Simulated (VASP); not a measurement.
# Sr (Fm-3m) in VASP: single point with PBE

Aim: the single point of Sr with PBE.

Everything below comes from runs of VASP 6.6.1. Logs are shortened: lines on timing, memory, paths and dates and some standing lists are left out, and cuts for length are marked.

### Step 1. The cell of the first run

It takes space group Fm-3m (No. 225, cubic). Conventional cell: a = 6.144 Å, b = 6.144 Å, c = 6.144 Å, α = 90.00°, β = 90.00°, γ = 90.00°. Within 5.7 Å of Sr (site symmetry m-3m) lie 12 Sr at 4.34 Å.

### Step 2. Single point, PBE (57.98 Å³/atom)

Input file INCAR:

```
SYSTEM = Sr
PREC = Accurate ; ENCUT = 500
EDIFF = 1E-6 ; ISMEAR = 0
SIGMA = 0.1 ; LREAL = .False.
LASPH = .True. ; NELM = 120
ALGO = Normal ; ISIF = 2
LWAVE = .False. ; LCHARG = .True.
GGA = PE ; LELF = .True.
LVHAR = .True. ; NBANDS = 11
GGA_COMPAT = .False.
```

Input file KPOINTS:

```
Automatic mesh
0
Gamma
  12 12 12
  0 0 0
```

Input file POSCAR:

```
Sr
1.0
    0.0000000000      3.0719092872      3.0719092872
    3.0719092872      0.0000000000      3.0719092872
    3.0719092872      3.0719092872      0.0000000000
Sr
1
Direct
    0.0000000000      0.0000000000      0.0000000000
```

Potentials or basis: VASP PAW PBE potentials, release 64 (Sr_sv).

Run with:

```bash
cat potpaw_PBE.64/Sr_sv/POTCAR > POTCAR
mpirun -np 1 vasp_std > vasp.out
```

OUTCAR:

```text
SYSTEM = Sr
   PREC = Accurate
   ENCUT = 500
   EDIFF = 1E-6
   ISMEAR = 0
   LREAL = .False.
   LASPH = .True.
   NELM = 120
   ISIF = 2
   GGA = PE

 ion  position               nearest neighbor table
   1  0.000  0.000  0.000-

  LATTYP: Found a face centered cubic cell.
 ALAT       =     6.1438185744

  Lattice vectors:

 A1 = (   0.0000000000,   3.0719092872,   3.0719092872)
 A2 = (   3.0719092872,   0.0000000000,   3.0719092872)
 A3 = (   3.0719092872,   3.0719092872,   0.0000000000)

Analysis of symmetry for initial positions (statically):
=====================================================================
 Subroutine PRICEL returns:
 Original cell was already a primitive cell.

 Routine SETGRP: Setting up the symmetry group for a
 face centered cubic supercell.

 Subroutine GETGRP returns: Found 48 space group operations
 (whereof 48 operations were pure point group operations)
 out of a pool of 48 trial point group operations.

The static configuration has the point symmetry O_h .

Analysis of symmetry for dynamics (positions and initial velocities):
=====================================================================
 Subroutine PRICEL returns:
 Original cell was already a primitive cell.

 Routine SETGRP: Setting up the symmetry group for a
 face centered cubic supercell.

 Subroutine GETGRP returns: Found 48 space group operations
 (whereof 48 operations were pure point group operations)
 out of a pool of 48 trial point group operations.

The dynamic configuration has the point symmetry O_h .

 Subroutine INISYM returns: Found 48 space group operations
 (whereof 48 operations are pure point group operations),
 and found     1 'primitive' translations

----------------------------------------------------------------------------------------

                                     Primitive cell

  volume of cell :      57.9769

  direct lattice vectors                    reciprocal lattice vectors
     0.000000000  3.071909287  3.071909287    -0.162765223  0.162765223  0.162765223
     3.071909287  0.000000000  3.071909287     0.162765223 -0.162765223  0.162765223
     3.071909287  3.071909287  0.000000000     0.162765223  0.162765223 -0.162765223

  length of vectors
     4.344335776  4.344335776  4.344335776     0.281917636  0.281917636  0.281917636

  position of ions in fractional coordinates (direct lattice)
     0.000000000  0.000000000  0.000000000

  ion indices of the primitive-cell ions
   primitive index   ion index
                 1           1

----------------------------------------------------------------------------------------

 KPOINTS: Automatic mesh

Automatic generation of k-mesh.
 Grid dimensions read from file:
 generate k-points for:   12   12   12

 Generating k-lattice:

  Cartesian coordinates                     Fractional coordinates (reciprocal lattice)
    -0.013563769  0.013563769  0.013563769     0.083333333  0.000000000  0.000000000
     0.013563769 -0.013563769  0.013563769     0.000000000  0.083333333  0.000000000
     0.013563769  0.013563769 -0.013563769     0.000000000  0.000000000  0.083333333

  Length of vectors
     0.023493136  0.023493136  0.023493136

  Shift w.r.t. Gamma in fractional coordinates (k-lattice)
     0.000000000  0.000000000  0.000000000

 Subroutine IBZKPT returns following result:
 ===========================================

 Found     72 irreducible k-points:

 Following reciprocal coordinates:
            Coordinates               Weight
  0.000000  0.000000  0.000000      1.000000
  0.083333  0.000000  0.000000      8.000000
  0.166667  0.000000  0.000000      8.000000
  0.250000  0.000000  0.000000      8.000000
  0.333333  0.000000  0.000000      8.000000
  0.416667  0.000000  0.000000      8.000000
[... 16 lines left out ...]
  0.500000  0.166667  0.000000     24.000000
 -0.416667  0.166667  0.000000     24.000000
 [... further k-points ...]
   k-points           NKPTS =     72   k-points in BZ     NKDIM =     72   number of bands    NBANDS=     11
   number of dos      NEDOS =    301   number of ions     NIONS =      1
   total plane-waves  NPLWV =  32768
   dimension x,y,z NGX =    32 NGY =   32 NGZ =   32
   dimension x,y,z NGXF=    64 NGYF=   64 NGZF=   64
   ions per type =               1
   NGX,Y,Z   is equivalent  to a cutoff of  12.25, 12.25, 12.25 a.u.
   NGXF,Y,Z  is equivalent  to a cutoff of  24.49, 24.49, 24.49 a.u.
 SYSTEM =  Sr
   PREC   = accura    normal or accurate (medium, high low for compatibility)
   ISTART =      0    job   : 0-new  1-cont  2-samecut
   ICHARG =      2    charge: 1-file 2-atom 10-const
   ISPIN  =      1    spin polarized calculation?
   LNONCOLLINEAR =      F non collinear calculations
   LSORBIT =      F    spin-orbit coupling
   LASPH  =      T    aspherical Exc in radial PAW
   ENCUT  =  500.0 eV  36.75 Ry    6.06 a.u.   7.92  7.92  7.92*2*pi/ulx,y,z
   NELM   =    120;   NELMIN=  2; NELMDL= -5     # of ELM steps
   EDIFF  = 0.1E-05   stopping-criterion for ELM
   LREAL  =      F    real-space projection
   EDIFFG = 0.1E-04   stopping-criterion for IOM
   NSW    =      0    number of steps for IOM
   IBRION =     -1    ionic relax: 0-MD 1-quasi-New 2-CG
   NFREE  =      0    steps in history (QN), initial steepest desc. (CG)
   ISIF   =      2    stress and relaxation
   ISYM   =      2    0-nonsym 1-usesym 2-fastsym
   POTIM  = 0.5000    time-step for ionic-motion
   TEBEG  =    0.0;   TEEND  =   0.0 temperature during run
   PSTRESS=    0.0 pullay stress
   NELECT =      10.0000    total number of electrons
   NUPDOWN=      -1.0000    fix difference up-down
   EMIN   =  10.00;   EMAX   =-10.00  energy-range for DOS
   EFERMI =   0.00;   METHOD = LEGACY
   ISMEAR =     0;   SIGMA  =   0.10  broadening in eV -4-tet -1-fermi 0-gaus
   EFERMI_NEDOS =   21; number of points for ismear=-14 and -15
   IALGO  =     38    algorithm
   IMIX   =      4    mixing-type and parameters
     AMIX     =   0.40;   BMIX     =  1.00
     AMIX_MAG =   1.60;   BMIX_MAG =  1.00
  volume/ion in A,a.u.               =      57.98       391.25
  Fermi-wavevector in a.u.,A,eV,Ry     =   0.911290  1.722088 11.298943  0.830449
  Thomas-Fermi vector in A             =   2.035552
   LORBIT       =      0    0 simple, 1 ext, 2 COOP (PROOUT), +10 PAW based schemes
   GGA     = PE    functional components
   LHFCALC =     F    Hartree Fock is set to
   AEXX    =    0.0000 exact exchange contribution
   IVDW    =     0    specifies the selected vdW correction
   LEPSILON=     F    determine dielectric tensor
   LRPA    =     F    only Hartree local field effects (RPA)
 non-spin polarized calculation
 Gauss-broadening in eV      SIGMA  =   0.10
  energy-cutoff  :      500.00
  volume of cell :       57.98
 maximum number of plane-waves:      1488
   NGX = 15   NGY = 15   NGZ = 15

 number of electron      10.0000000 magnetization

 Free energy of the ion-electron system (eV)
  ---------------------------------------------------
  ext. energy  EPLUGINS =         0.00000000
  ---------------------------------------------------
  free energy    TOTEN  =        -1.63395780 eV

  energy without entropy =       -1.62520226  energy(sigma->0) =       -1.62958003

 E-fermi :   1.3972     XC(G=0):  -7.1925

 val. band max:        1.3884656604   @ k =  -0.3333   0.4167   0.1667
 cond. band min:       1.4011425979   @ k =  -0.4167   0.1667   0.0833
 fundamental gap:      0.0126769375
 Fermi energy:         1.3972149111

 k-point     1 :       0.0000    0.0000    0.0000
  band No.  band energies     occupation
      1     -35.3171      2.00000
      2     -17.2124      2.00000
      3     -17.2124      2.00000
      4     -17.2124      2.00000
      5      -2.1572      2.00000
      6       3.6922      0.00000
      7       3.6922      0.00000
      8       3.6922      0.00000
      9       5.0761      0.00000
     10       5.0761      0.00000
     11       8.3498      0.00000

 k-point     2 :       0.0833    0.0000    0.0000
  band No.  band energies     occupation
      1     -35.3164      2.00000
      2     -17.2235      2.00000
      3     -17.2140      2.00000
      4     -17.2140      2.00000
      5      -2.0509      2.00000
      6       3.5260      0.00000
      7       3.7423      0.00000
      8       3.7423      0.00000
      9       5.0105      0.00000
     10       5.0105      0.00000
     11       8.6228      0.00000

 k-point     3 :       0.1667    0.0000    0.0000
  band No.  band energies     occupation
      1     -35.3144      2.00000
      2     -17.2535      2.00000
      3     -17.2181      2.00000
      4     -17.2181      2.00000
      5      -1.7411      2.00000
      6       3.1272      0.00000
      7       3.8397      0.00000
      8       3.8397      0.00000
      9       4.9171      0.00000
     10       4.9171      0.00000
     11       8.7172      0.00000

 k-point     4 :       0.2500    0.0000    0.0000
  band No.  band energies     occupation
      1     -35.3118      2.00000
      2     -17.2940      2.00000
      3     -17.2237      2.00000
      4     -17.2237      2.00000
      5      -1.2570      2.00000
      6       2.6468      0.00000
      7       3.8359      0.00000
      8       3.8359      0.00000
      9       5.0310      0.00000
     10       5.0310      0.00000
     11       7.9576      0.00000

 k-point     5 :       0.3333    0.0000    0.0000
  band No.  band energies     occupation
      1     -35.3091      2.00000
      2     -17.3339      2.00000
      3     -17.2293      2.00000
      4     -17.2293      2.00000
      5      -0.6529      2.00000
      6       2.1584      0.00000
      7       3.7107      0.00000
      8       3.7107      0.00000
      9       5.4054      0.00000
     10       5.4054      0.00000
     11       7.3272      0.00000
[... 211 lines left out ...]
 k-point    21 :       0.3333    0.1667    0.0000
  band No.  band energies     occupation
      1     -35.3091      2.00000
      2     -17.3111      2.00000
      3     -17.2408      2.00000
      4     -17.2403      2.00000
      5      -0.7321      2.00000
      6       2.3791      0.00000
      7       3.3431      0.00000
      8       4.0841      0.00000
      9       4.7397      0.00000
     10       5.6638      0.00000
     11       8.0485      0.00000

 k-point    22 :       0.4167    0.1667    0.0000
  band No.  band energies     occupation
      1     -35.3069      2.00000
      2     -17.3400      2.00000
      3     -17.2500      2.00000
      4     -17.2439      2.00000
      5      -0.1171      2.00000
      6       1.9840      0.00000
      7       3.1116      0.00000
      8       3.9838      0.00000
      9       5.2604      0.00000
     10       5.9949      0.00000
     11       7.0811      0.00000

 k-point    23 :       0.5000    0.1667    0.0000
  band No.  band energies     occupation
      1     -35.3055      2.00000
      2     -17.3571      2.00000
      3     -17.2586      2.00000
      4     -17.2441      2.00000
      5       0.4917      2.00000
      6       1.5565      0.02428
      7       3.0149      0.00000
      8       3.8835      0.00000
      9       5.7281      0.00000
     10       6.0946      0.00000
     11       6.5186      0.00000

 k-point    24 :      -0.4167    0.1667    0.0000
  band No.  band energies     occupation
      1     -35.3053      2.00000
      2     -17.3585      2.00000
      3     -17.2639      2.00000
      4     -17.2408      2.00000
      5       0.6424      2.00000
      6       1.4622      0.35843
      7       2.9731      0.00000
      8       3.8481      0.00000
      9       5.7741      0.00000
     10       5.9782      0.00000
     11       6.6135      0.00000

 [... further k-points ...]

------------------------ aborting loop because EDIFF is reached ----------------------------------------

  FORCE on cell =-STRESS in cart. coord.  units (eV):
  Direction    XX          YY          ZZ          XY          YZ          ZX
  --------------------------------------------------------------------------------------
  -------------------------------------------------------------------------------------
  Total       -0.2178588     -0.2178588     -0.2178588      0.0000000     -0.0000000     -0.0000000
  in kB       -6.0204707     -6.0204707     -6.0204707      0.0000000     -0.0000000     -0.0000000
  external PRESSURE =      -6.0204707 kB  Pullay stress =       0.0000000 kB

 VOLUME and BASIS-vectors are now :
 -----------------------------------------------------------------------------
  energy-cutoff  :      500.00
  volume of cell :       57.98
      direct lattice vectors                 reciprocal lattice vectors
     0.000000000  3.071909287  3.071909287    -0.162765223  0.162765223  0.162765223
     3.071909287  0.000000000  3.071909287     0.162765223 -0.162765223  0.162765223
     3.071909287  3.071909287  0.000000000     0.162765223  0.162765223 -0.162765223

 POSITION                                       TOTAL-FORCE (eV/Angst)
 -----------------------------------------------------------------------------------
      0.00000      0.00000      0.00000        -0.000000      0.000000     -0.000000
 -----------------------------------------------------------------------------------
    total drift:                                0.000000      0.000000      0.000000

  FREE ENERGIE OF THE ION-ELECTRON SYSTEM (eV)
  ---------------------------------------------------
  free  energy   TOTEN  =        -1.6339578041 eV

  energy  without entropy=       -1.6252022610  energy(sigma->0) =       -1.62958003
```

Run time: 30 s. Hardware: 1 thread of Intel Xeon 8481C, shared host; peak memory 0.19 GiB.

What came out:

* Free energy: -1.6340 eV
* Pressure: -0.6 GPa
* Band gap on the k mesh: zero (bands 5 and 6 overlap by 0.10 eV)

Levels at points of the mesh, in eV from the Fermi level:
| k point | band 3 | band 4 | band 5 | band 6 | band 7 | band 8 |
| --- | --- | --- | --- | --- | --- | --- |
| (0.00, 0.00, 0.00) | -18.61 | -18.61 | -3.55 | 2.29 | 2.29 | 2.29 |
| (0.50, 0.00, 0.00) | -18.63 | -18.63 | -1.08 | 0.02 | 2.15 | 2.15 |
| (0.50, 0.50, 0.00) | -18.67 | -18.67 | -0.58 | 0.40 | 0.95 | 4.66 |
